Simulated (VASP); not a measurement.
Crystal: VN.

```xyz
2
Lattice="0.0000 2.0921 2.0921 2.0921 0.0000 2.0921 2.0921 2.0921 0.0000" Properties=species:S:1:pos:R:3 pbc="T T T"
V     2.0921    2.0921    2.0921
N     0.0000    0.0000    0.0000
```

| Property | Result |
| --- | --- |
| Program | VASP 6.6.1 |
| Task | relaxation of cell and atoms |
| Functional | PBE |
| Potentials or basis | VASP PAW PBE potentials, release 64 (V_sv, N) |
| Cutoff | 600 eV |
| k mesh | 8 × 8 × 8 |
| Occupations | gaussian, width 0.1 eV |
| Spin | no spin polarisation |

At the start: pressure -13.3 GPa; volume 9.16 Å³/atom.

How do energy, volume and symmetry change on relaxing?

Over 3 steps the energy falls by 18.2 meV/atom and the volume is 8.74 Å³/atom (-4.5 %); space group Fm-3m (No. 225, to 0.05 Å).

Step by step:
```csv
step,energy change (eV),largest force (eV/Å),pressure (GPa),volume (Å³)
1,0.0000,0.0000,-13.33,18.31
2,0.0409,0.0000,23.73,16.37
3,-0.0364,0.0000,-0.24,17.49
```

Final structure:
```
CELL_PARAMETERS angstrom
0.00000 2.06015 2.06015
2.06015 0.00000 2.06015
2.06015 2.06015 0.00000
ATOMIC_POSITIONS crystal
V 0.50000 0.50000 0.50000
N 0.00000 0.00000 0.00000
```

Caveat: the run has no spin polarisation.

Time and hardware: the PBE cell relaxation behind this (2 atoms in its input) took 9.6 s of wall time on one MPI rank of Intel Xeon 6975P-C (Granite Rapids). Launch command: `mpirun -np 1 vasp_std > vasp.out`. The host was shared with other jobs.
